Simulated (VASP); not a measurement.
Write the native input for VASP 6.6.1 that does the following.

| Item | Value |
| --- | --- |
| Task | single point |
| Functional | PBE |
| Potentials or basis | VASP PAW PBE potentials, release 64 (Y_sv, F) |
| Cutoff | 600 eV |
| k mesh | 4 × 4 × 4 |
| Occupations | gaussian, width 0.2 eV |
| Spin | no spin polarisation |
| Dipole correction | no |
| Further INCAR settings | ALGO = Normal; EDIFF = 1e-06; NBANDS = 30 |

The structure of Y2F3 lies in POSCAR:

```
Y2F3
1.0
    2.4466596460      1.4125796039      3.9496018899
   -2.4466596460      1.4125796039      3.9496018899
    0.0000000000     -2.8251592118      3.9496018885
Y F
2 3
Direct
    0.0000000000      0.0000000000      0.0000000000
    0.5000000000      0.5000000000      0.5000000000
    0.5000000000      0.5000000000      0.0000000000
    0.0000000000      0.5000000000      0.5000000000
    0.5000000000      0.0000000000      0.5000000000
```

The cell was generated, and may not be a known phase.

One way to write it, as run:

INCAR

```
SYSTEM = Y2F3
  ALGO = Normal
  EDIFF = 1E-6
  ENCUT = 600
  GGA = PE
  GGA_COMPAT = .FALSE.
  ISIF = 2
  ISMEAR = 0
  LASPH = .TRUE.
  LCHARG = .TRUE.
  LELF = .TRUE.
  LREAL = .FALSE.
  LVHAR = .TRUE.
  LWAVE = .FALSE.
  NBANDS = 30
  NELM = 120
  PREC = Accurate
  SIGMA = 0.2
```

KPOINTS

```
k-points
0
G
  4 4 4
  0 0 0
```

Potentials or basis: VASP PAW PBE potentials, release 64 (Y_sv, F).

The run is started by

```console
$ cat potpaw_PBE.64/Y_sv/POTCAR potpaw_PBE.64/F/POTCAR > POTCAR
$ mpirun -np 1 vasp_std > vasp.out
```

Results of the run:

* Pressure: 0.1 GPa
* Band gap on the k mesh: zero (an odd number of electrons rules out a gap without spin polarisation)

Caveat: the k points lie up to 0.39 Å⁻¹ apart, too coarse for converged energies and pressures of a metal; an odd number of electrons without spin polarisation forces a metal; a magnetic or distorted state may lie lower.

Wall time 53 s on 1 thread of Intel(R) Xeon(R) Processor (Emerald Rapids) (shared host), peak memory 0.27 GiB.
